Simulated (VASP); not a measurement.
A run of VASP 6.6.1:

File INCAR:

```
PREC = Accurate
ENCUT = 600
EDIFF = 1E-6
ISMEAR = 0
SIGMA = 0.1
LREAL = False
LASPH = True
NELM = 100
ALGO = Normal
ISIF = 3
LWAVE = False
LCHARG = False
GGA = PE
IBRION = 2
NSW = 90
EDIFFG = -0.04
```

The input KPOINTS:

```
regular mesh
0
Gamma
  6 6 2
```

File POSCAR:

```
HfGa2As2
1.0
    4.0962024200      0.0000000000      0.0000000000
   -2.0481012100      3.5474153600      0.0000000000
    0.0000000000      0.0000000000      7.4969403700
Hf Ga As
1 2 2
Direct
    0.0000000000      0.0000000000      0.5000000000
    0.0000000000      0.0000000000      0.8564207700
    0.0000000000      0.0000000000      0.1435792300
    0.3333333300      0.6666666700      0.0000000000
    0.6666666700      0.3333333300      0.0000000000
```

Potentials or basis: VASP PAW PBE potentials, release 64 (Hf_pv, Ga_d, As).

Command:

```bash
$ cat potpaw_PBE.64/Hf_pv/POTCAR potpaw_PBE.64/Ga_d/POTCAR potpaw_PBE.64/As/POTCAR > POTCAR
$ mpirun -np 1 vasp_std > vasp.out
```

Hardware: 1 thread of Oxide Virtual Turin-like Processor (shared host).

Estimate the wall time of this run.

Run time: 10 min on 1 thread of Oxide Virtual Turin-like Processor, on a shared host, peak memory 0.28 GiB. Counts: scf iterations 208, k points 14, ion steps 21.
